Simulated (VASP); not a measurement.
Hf2Cl5, 7 atoms in the cell. It takes space group P-3m1 (No. 164, trigonal). The conventional cell has a = 4.231 Å, b = 4.231 Å, c = 11.632 Å, α = 90.00°, β = 90.00°, γ = 120.00°. Within 3.3 Å of Hf (site symmetry 3m) lie 7 Cl at 2.49 to 2.87 Å. Within 3.8 Å of Cl (site symmetry 3m) lie 3 Hf at 2.87 Å and 3 Cl at 3.20 Å. Cl (site symmetry -3m) has 2 Hf at 2.49 Å and 6 Cl at 3.11 Å within 3.3 Å. Cl (site symmetry 3m) has 3 Hf at 2.51 Å and 6 Cl at 3.11 to 3.20 Å within 3.3 Å. The cell was generated, and may not be a known phase.

```yaml
Program: VASP 6.6.1
Task: single point
Functional: PBE
Potentials_or_basis: VASP PAW PBE potentials, release 64 (Hf_pv, Cl)
Cutoff: 500 eV
k_mesh: 4 × 4 × 2
Occupations: gaussian, width 0.2 eV
Spin: no spin polarisation
Dipole_correction: no
Further_INCAR_settings: ALGO = Normal; EDIFF = 1e-06; NBANDS = 36
```

Potentials or basis: VASP PAW PBE potentials, release 64 (Hf_pv, Cl).

Run with:

```bash
$ cat potpaw_PBE.64/Hf_pv/POTCAR potpaw_PBE.64/Cl/POTCAR > POTCAR
$ mpirun -np 1 vasp_std > vasp.out
```

Hardware: 1 thread of Intel Xeon 8481C, on a shared host.

Task: Estimate the wall time of this run.

Result: Run time: 87 s on 1 thread of Intel Xeon 8481C, with other jobs on the host, peak memory 0.29 GiB. Counts: scf iterations 15, k points 8.
